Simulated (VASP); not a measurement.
# BN (P6_3/mmc) in VASP: single point with PBE

Aim: the single point of BN with PBE.

Everything below comes from runs of VASP 6.6.1. Logs are shortened: lines on timing, memory, paths and dates and some standing lists are left out, and cuts for length are marked.

## (1) The cell of the first run

It takes space group P6_3/mmc (No. 194, hexagonal). The conventional cell has a = 2.504 Å, b = 2.504 Å, c = 6.661 Å, α = 90.00°, β = 90.00°, γ = 120.00°. Within 1.9 Å of B (site symmetry -6m2) lie 3 N at 1.45 Å. Within 1.9 Å of N (site symmetry -6m2) lie 3 B at 1.45 Å.

## (2) Single point, PBE

Contents of INCAR:

```
PREC     = Accurate       # precision mode
ENCUT    = 600            # plane-wave cutoff, eV
EDIFF    = 1E-6           # SCF threshold, eV
ISMEAR   = 0              # smearing method
SIGMA    = 0.1            # smearing width, eV
LREAL    = F              # projectors in reciprocal space
LASPH    = T              # aspherical terms in the spheres
NELM     = 120            # most SCF steps
ALGO     = Normal         # electronic algorithm
ISIF     = 2              # what is computed and relaxed
LWAVE    = F              # write WAVECAR
LCHARG   = F              # write CHGCAR
GGA      = PE             # functional
NBANDS   = 16             # bands
GGA_COMPAT= F
```

Contents of KPOINTS:

```
regular mesh
0
Gamma
  9 9 4
```

Contents of POSCAR:

```
BN
1.0
    2.5039917043      0.0000000000      0.0000000000
   -1.2519958522      2.1685204268      0.0000000000
    0.0000000000      0.0000000000      6.6612000000
B N
2 2
Direct
    0.3333333333      0.6666666667      0.2500000000
    0.6666666667      0.3333333333      0.7500000000
    0.3333333333      0.6666666667      0.7500000000
    0.6666666667      0.3333333333      0.2500000000
```

Potentials or basis: VASP PAW PBE potentials, release 64 (B, N).

Command:

```bash
$ cat potpaw_PBE.64/B/POTCAR potpaw_PBE.64/N/POTCAR > POTCAR
$ mpirun -np 1 vasp_std > vasp.out
```

OUTCAR:

```text
PREC = Accurate
   ENCUT = 600
   EDIFF = 1E-6
   ISMEAR = 0
   LREAL = F
   LASPH = T
   NELM = 120
   ISIF = 2
   GGA = PE

 ion  position               nearest neighbor table
   1  0.333  0.667  0.250-   4 1.45   4 1.45   4 1.45
   2  0.667  0.333  0.750-   3 1.45   3 1.45   3 1.45
   3  0.333  0.667  0.750-   2 1.45   2 1.45   2 1.45
   4  0.667  0.333  0.250-   1 1.45   1 1.45   1 1.45

  LATTYP: Found a hexagonal cell.
 ALAT       =     2.5039917043
 C/A-ratio  =     2.6602324555

  Lattice vectors:

 A1 = (   2.5039917043,   0.0000000000,   0.0000000000)
 A2 = (  -1.2519958522,   2.1685204268,   0.0000000000)
 A3 = (   0.0000000000,   0.0000000000,   6.6612000000)

Analysis of symmetry for initial positions (statically):
=====================================================================
 Subroutine PRICEL returns:
 Original cell was already a primitive cell.

 Routine SETGRP: Setting up the symmetry group for a
 hexagonal supercell.

 Subroutine GETGRP returns: Found 24 space group operations
 (whereof 12 operations were pure point group operations)
 out of a pool of 24 trial point group operations.

The static configuration has the point symmetry D_3d.
 The point group associated with its full space group is D_6h.

Analysis of symmetry for dynamics (positions and initial velocities):
=====================================================================
 Subroutine PRICEL returns:
 Original cell was already a primitive cell.

 Routine SETGRP: Setting up the symmetry group for a
 hexagonal supercell.

 Subroutine GETGRP returns: Found 24 space group operations
 (whereof 12 operations were pure point group operations)
 out of a pool of 24 trial point group operations.

The dynamic configuration has the point symmetry D_3d.
 The point group associated with its full space group is D_6h.

 Subroutine INISYM returns: Found 24 space group operations
 (whereof 12 operations are pure point group operations),
 and found     1 'primitive' translations

----------------------------------------------------------------------------------------

                                     Primitive cell

  volume of cell :      36.1700

  direct lattice vectors                    reciprocal lattice vectors
     2.503991704  0.000000000  0.000000000     0.399362345  0.230571958  0.000000000
    -1.251995852  2.168520427  0.000000000     0.000000000  0.461143915  0.000000000
     0.000000000  0.000000000  6.661200000     0.000000000  0.000000000  0.150123101

  length of vectors
     2.503991704  2.503991704  6.661200000     0.461143915  0.461143915  0.150123101

  position of ions in fractional coordinates (direct lattice)
     0.333333333  0.666666667  0.250000000
     0.666666667  0.333333333  0.750000000
     0.333333333  0.666666667  0.750000000
     0.666666667  0.333333333  0.250000000

  ion indices of the primitive-cell ions
   primitive index   ion index
                 1           1
                 2           2
                 3           3
                 4           4

----------------------------------------------------------------------------------------

 KPOINTS: regular mesh

Automatic generation of k-mesh.
 Grid dimensions read from file:
 generate k-points for:    9    9    4

 Generating k-lattice:

  Cartesian coordinates                     Fractional coordinates (reciprocal lattice)
     0.044373594  0.025619106  0.000000000     0.111111111 -0.000000000  0.000000000
     0.000000000  0.051238213  0.000000000     0.000000000  0.111111111  0.000000000
     0.000000000  0.000000000  0.037530775     0.000000000  0.000000000  0.250000000

  Length of vectors
     0.051238213  0.051238213  0.037530775

  Shift w.r.t. Gamma in fractional coordinates (k-lattice)
     0.000000000  0.000000000  0.000000000

 Subroutine IBZKPT returns following result:
 ===========================================

 Found     36 irreducible k-points:

 Following reciprocal coordinates:
            Coordinates               Weight
  0.000000  0.000000  0.000000      1.000000
  0.111111 -0.000000  0.000000      6.000000
  0.222222 -0.000000  0.000000      6.000000
  0.333333  0.000000  0.000000      6.000000
  0.444444 -0.000000  0.000000      6.000000
  0.111111  0.111111  0.000000      6.000000
[... 16 lines left out ...]
  0.333333  0.222222  0.250000     24.000000
  0.333333  0.333333  0.250000      4.000000
 [... further k-points ...]
   k-points           NKPTS =     36   k-points in BZ     NKDIM =     36   number of bands    NBANDS=     16
   number of dos      NEDOS =    301   number of ions     NIONS =      4
   total plane-waves  NPLWV =  21600
   dimension x,y,z NGX =    20 NGY =   20 NGZ =   54
   dimension x,y,z NGXF=    40 NGYF=   40 NGZF=  108
   ions per type =               2   2
   NGX,Y,Z   is equivalent  to a cutoff of  13.28, 13.28, 13.48 a.u.
   NGXF,Y,Z  is equivalent  to a cutoff of  26.56, 26.56, 26.95 a.u.
 SYSTEM =  unknown system
   PREC   = accura    normal or accurate (medium, high low for compatibility)
   ISTART =      0    job   : 0-new  1-cont  2-samecut
   ICHARG =      2    charge: 1-file 2-atom 10-const
   ISPIN  =      1    spin polarized calculation?
   LNONCOLLINEAR =      F non collinear calculations
   LSORBIT =      F    spin-orbit coupling
   LASPH  =      T    aspherical Exc in radial PAW
   ENCUT  =  600.0 eV  44.10 Ry    6.64 a.u.   5.00  5.00 13.30*2*pi/ulx,y,z
   NELM   =    120;   NELMIN=  2; NELMDL= -5     # of ELM steps
   EDIFF  = 0.1E-05   stopping-criterion for ELM
   LREAL  =      F    real-space projection
   EDIFFG = 0.1E-04   stopping-criterion for IOM
   NSW    =      0    number of steps for IOM
   IBRION =     -1    ionic relax: 0-MD 1-quasi-New 2-CG
   NFREE  =      0    steps in history (QN), initial steepest desc. (CG)
   ISIF   =      2    stress and relaxation
   ISYM   =      2    0-nonsym 1-usesym 2-fastsym
   POTIM  = 0.5000    time-step for ionic-motion
   TEBEG  =    0.0;   TEEND  =   0.0 temperature during run
   PSTRESS=    0.0 pullay stress
   NELECT =      16.0000    total number of electrons
   NUPDOWN=      -1.0000    fix difference up-down
   EMIN   =  10.00;   EMAX   =-10.00  energy-range for DOS
   EFERMI =   0.00;   METHOD = LEGACY
   ISMEAR =     0;   SIGMA  =   0.10  broadening in eV -4-tet -1-fermi 0-gaus
   EFERMI_NEDOS =   21; number of points for ismear=-14 and -15
   IALGO  =     38    algorithm
   IMIX   =      4    mixing-type and parameters
     AMIX     =   0.40;   BMIX     =  1.00
     AMIX_MAG =   1.60;   BMIX_MAG =  1.00
  volume/ion in A,a.u.               =       9.04        61.02
  Fermi-wavevector in a.u.,A,eV,Ry     =   1.247379  2.357205 21.170055  1.555955
  Thomas-Fermi vector in A             =   2.381514
   LORBIT       =      0    0 simple, 1 ext, 2 COOP (PROOUT), +10 PAW based schemes
   GGA     = PE    functional components
   LHFCALC =     F    Hartree Fock is set to
   AEXX    =    0.0000 exact exchange contribution
   IVDW    =     0    specifies the selected vdW correction
   LEPSILON=     F    determine dielectric tensor
   LRPA    =     F    only Hartree local field effects (RPA)
 non-spin polarized calculation
 Gauss-broadening in eV      SIGMA  =   0.10
  energy-cutoff  :      600.00
  volume of cell :       36.17
 maximum number of plane-waves:      1233
 NGX is ok and might be reduce to    20

 number of electron      15.9999999 magnetization

 Free energy of the ion-electron system (eV)
  ---------------------------------------------------
  ext. energy  EPLUGINS =         0.00000000
  ---------------------------------------------------
  free energy    TOTEN  =       -35.16125353 eV

  energy without entropy =      -35.16125353  energy(sigma->0) =      -35.16125353

 E-fermi :   2.7669     XC(G=0): -10.0494

 val. band max:        2.2475026945   @ k =   0.3333   0.3333   0.5000
 cond. band min:       6.6454759095   @ k =   0.4444   0.1111   0.0000
 fundamental gap:      4.3979732150
 Fermi energy:         2.7669094150

 k-point     1 :       0.0000    0.0000    0.0000
  band No.  band energies     occupation
      1     -15.5478      2.00000
      2     -15.2606      2.00000
      3      -3.9523      2.00000
      4      -1.8587      2.00000
      5       0.9174      2.00000
      6       0.9174      2.00000
[... 8 lines left out ...]
     15      14.4622      0.00000
     16      15.2728      0.00000

 k-point     2 :       0.1111   -0.0000    0.0000
  band No.  band energies     occupation
      1     -15.3070      2.00000
      2     -15.0278      2.00000
      3      -3.6213      2.00000
      4      -1.5618      2.00000
      5      -0.0414      2.00000
      6      -0.0098      2.00000
[... 8 lines left out ...]
     15      14.9476      0.00000
     16      15.2782      0.00000

 k-point     3 :       0.2222   -0.0000    0.0000
  band No.  band energies     occupation
      1     -14.6092      2.00000
      2     -14.3550      2.00000
      3      -2.6518      2.00000
      4      -2.2398      2.00000
      5      -2.1884      2.00000
      6      -0.7058      2.00000
[... 8 lines left out ...]
     15      17.4693      0.00000
     16      17.5797      0.00000

 k-point     4 :       0.3333    0.0000    0.0000
  band No.  band energies     occupation
      1     -13.5630      2.00000
      2     -13.3572      2.00000
      3      -4.6464      2.00000
      4      -4.5677      2.00000
      5      -1.3398      2.00000
      6      -1.2800      2.00000
[... 8 lines left out ...]
     15      17.9750      0.00000
     16      20.8331      0.00000
[... 324 lines left out ...]
 k-point    22 :       0.2222    0.2222    0.2500
  band No.  band energies     occupation
      1     -12.9722      2.00000
      2     -12.8477      2.00000
      3      -4.7963      2.00000
      4      -4.7895      2.00000
      5      -3.0050      2.00000
      6      -2.9669      2.00000
[... 8 lines left out ...]
     15      16.7251      0.00000
     16      18.0533      0.00000

 k-point    23 :       0.3333    0.2222    0.2500
  band No.  band energies     occupation
      1     -12.0969      2.00000
      2     -12.0362      2.00000
      3      -5.9126      2.00000
      4      -5.8567      2.00000
      5      -3.8694      2.00000
      6      -3.8226      2.00000
[... 8 lines left out ...]
     15      17.7950      0.00000
     16      19.1411      0.00000

 k-point    24 :       0.3333    0.3333    0.2500
  band No.  band energies     occupation
      1     -11.7340      2.00000
      2     -11.7340      2.00000
      3      -5.7001      2.00000
      4      -5.5893      2.00000
      5      -4.8997      2.00000
      6      -4.8997      2.00000
[... 8 lines left out ...]
     15      19.3524      0.00000
     16      20.0833      0.00000

 [... further k-points ...]

------------------------ aborting loop because EDIFF is reached ----------------------------------------

  FORCE on cell =-STRESS in cart. coord.  units (eV):
  Direction    XX          YY          ZZ          XY          YZ          ZX
  --------------------------------------------------------------------------------------
  -------------------------------------------------------------------------------------
  Total        0.7989664      0.7989664      0.5881022     -0.0000000      0.0000000     -0.0000000
  in kB       35.3907851     35.3907851     26.0504048     -0.0000000      0.0000000     -0.0000000
  external PRESSURE =      32.2773250 kB  Pullay stress =       0.0000000 kB

 VOLUME and BASIS-vectors are now :
 -----------------------------------------------------------------------------
  energy-cutoff  :      600.00
  volume of cell :       36.17
      direct lattice vectors                 reciprocal lattice vectors
     2.503991704  0.000000000  0.000000000     0.399362345  0.230571958  0.000000000
    -1.251995852  2.168520427  0.000000000     0.000000000  0.461143915  0.000000000
     0.000000000  0.000000000  6.661200000     0.000000000  0.000000000  0.150123101

 POSITION                                       TOTAL-FORCE (eV/Angst)
 -----------------------------------------------------------------------------------
     -0.00000      1.44568      1.66530         0.000000     -0.000000      0.000000
      1.25200      0.72284      4.99590        -0.000000      0.000000      0.000000
     -0.00000      1.44568      4.99590        -0.000000      0.000000      0.000000
      1.25200      0.72284      1.66530         0.000000     -0.000000      0.000000
 -----------------------------------------------------------------------------------
    total drift:                               -0.000000      0.000000      0.000000

  FREE ENERGIE OF THE ION-ELECTRON SYSTEM (eV)
  ---------------------------------------------------
  free  energy   TOTEN  =       -35.1612535279 eV

  energy  without entropy=      -35.1612535279  energy(sigma->0) =      -35.16125353
```

Run time: 24 s. Hardware: 1 thread of Intel Xeon (Emerald Rapids), shared host; peak memory 0.16 GiB.

Results:

- Free energy: -35.1613 eV
- Pressure: 3.2 GPa
- Band gap on the k mesh: 4.40 eV (least direct gap 4.64 eV)

Stress tensor (GPa, compression positive):
```
3.54 0.00 0.00
0.00 3.54 0.00
0.00 0.00 2.61
```

Caveat: the cell stands under pressure; this functional lacks dispersion, which binds layers or chains, so the pressure and a relaxed spacing across them are unreliable. A k mesh can miss the band edges.
